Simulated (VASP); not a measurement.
Here is a VASP 6.6.1 calculation.

Contents of POSCAR:

```
MoS2
1.0
    3.1168845980      0.0000000000      0.0000000000
   -1.5584422990      2.6993012426      0.0000000000
    0.0000000000      0.0000000000     19.1282978127
S Mo
2 1
Direct
    0.6666666667      0.3333333333      0.4182285365
    0.6666666667      0.3333333333      0.5817714635
    0.3333333333      0.6666666667      0.5000000000
```

Contents of INCAR.step1:

```
SYSTEM = MoS2
ALGO = Normal ; DIPOL = 0.5 0.5 0.500
EDIFF = 1E-5 ; ENCUT = 440
GGA = PE ; GGA_COMPAT = .FALSE.
IDIPOL = 3 ; ISMEAR = 0
LASPH = .TRUE. ; LCHARG = .FALSE.
LDIPOL = .TRUE. ; LREAL = .FALSE.
LWAVE = .TRUE. ; NBANDS = 20
NELM = 120 ; NELMDL = -8
PREC = Accurate ; SIGMA = 0.03
```

Contents of INCAR.step2:

```
SYSTEM = MoS2
ALGO = Normal ; DIPOL = 0.5 0.5 0.500
EDIFF = 1E-6 ; ENCUT = 440
GGA_COMPAT = .FALSE. ; IDIPOL = 3
ISIF = 2 ; ISMEAR = 0
ISTART = 1 ; LASPH = .TRUE.
LCHARG = .FALSE. ; LDIPOL = .TRUE.
LMIXTAU = .TRUE. ; LREAL = .FALSE.
LWAVE = .FALSE. ; METAGGA = R2SCAN
NBANDS = 20 ; NELM = 120
PREC = Accurate ; SIGMA = 0.03
```

The input KPOINTS:

```
k-points
0
G
  12 12 1
  0 0 0
```

Potentials or basis: VASP PAW PBE potentials, release 64 (S, Mo_sv).

Command:

```console
$ cat potpaw_PBE.64/S/POTCAR potpaw_PBE.64/Mo_sv/POTCAR > POTCAR
$ cp INCAR.step1 INCAR
$ mpirun -np 1 vasp_std > vasp.out
$ cp INCAR.step2 INCAR
$ mpirun -np 1 vasp_std > vasp.out
```

(1) Predict the band gap on the k mesh.

(2) Estimate the largest force.

Answers

(1) 2.02 eV.

(2) 0.214 eV/Å.

Caveat: the PAW data sets were made with another functional, which shifts forces and pressure a little.

The r2SCAN single point behind this (3 atoms in its input) needed 3.6 min of wall time on one MPI rank of Intel Xeon 8481C. The host was shared, so the time is rough.
